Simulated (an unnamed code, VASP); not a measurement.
## PdPt2S6: VASP beside the unnamed code

```xyz
9
Lattice="3.5704 0.0000 0.0000 -1.7852 3.0921 0.0000 0.0000 0.0000 19.3777" Properties=species:S:1:pos:R:3 pbc="T T T"
Pd    0.0000    0.0000    0.0000
Pt    0.0000    0.0000    6.4340
Pt    0.0000    0.0000   12.9437
S     0.0000    2.0614    1.2306
S     0.0000    2.0614    7.6651
S     0.0000    2.0614   14.1746
S     1.7852    1.0307    5.2031
S     1.7852    1.0307   11.7126
S     1.7852    1.0307   18.1470
```

Alike in both runs: functional PBE; k mesh 12 × 12 × 2; no spin polarisation.

The unnamed code relaxed the structure, and its values are those at the end. VASP's run is a single point on that final structure, the one shown.

|  | VASP | unnamed code |
| --- | --- | --- |
| version | VASP 6.6.1 | unnamed code |
| potentials or method | VASP PAW PBE potentials, release 64 (Pd, Pt, S) | scalar-relativistic, plane waves, PAW |
| plane-wave cutoff (eV) | 500 | 420 |
| occupations | gaussian, width 0.01 eV | fixed |
| valence electrons in the cell | 66 | 90 |

VASP gave:

* gap on the k mesh at the Fermi level (eV): 1.09
* least direct gap on the mesh (eV): 1.21
* pressure (GPa): -0.3
* rms of the force components (eV/Å): 0.016

Q: Estimate the unnamed code's values.

A: gap on the k mesh at the Fermi level (eV): 1.09; least direct gap on the mesh (eV): 1.21; pressure (GPa): 0.0; rms of the force components (eV/Å): 0.000.

VASP's potentials hold 66 valence electrons a cell and the unnamed code's 90, so a difference there can come from the potentials and not from the codes.

Spin-orbit coupling is off throughout.

How long it took:

|  | VASP | unnamed code |
| --- | --- | --- |
| wall time | not given | 69 s |
| run on | 1 core | 4 threads |
| processor | virtual AMD Turin | Intel Xeon Platinum 8488C (Sapphire Rapids) |
| launch command | `mpirun -np 1 vasp_std > vasp.out` | `dft run input.yaml --threads 4 --pin off --max-ram 8192MiB --backend cpu --events-out ev --progress --plain --runs-dir out` |

Each run was timed once on a shared host, so it is rough. The unnamed code's time covers its whole relaxation, of 9 steps. The unnamed code was a development build.
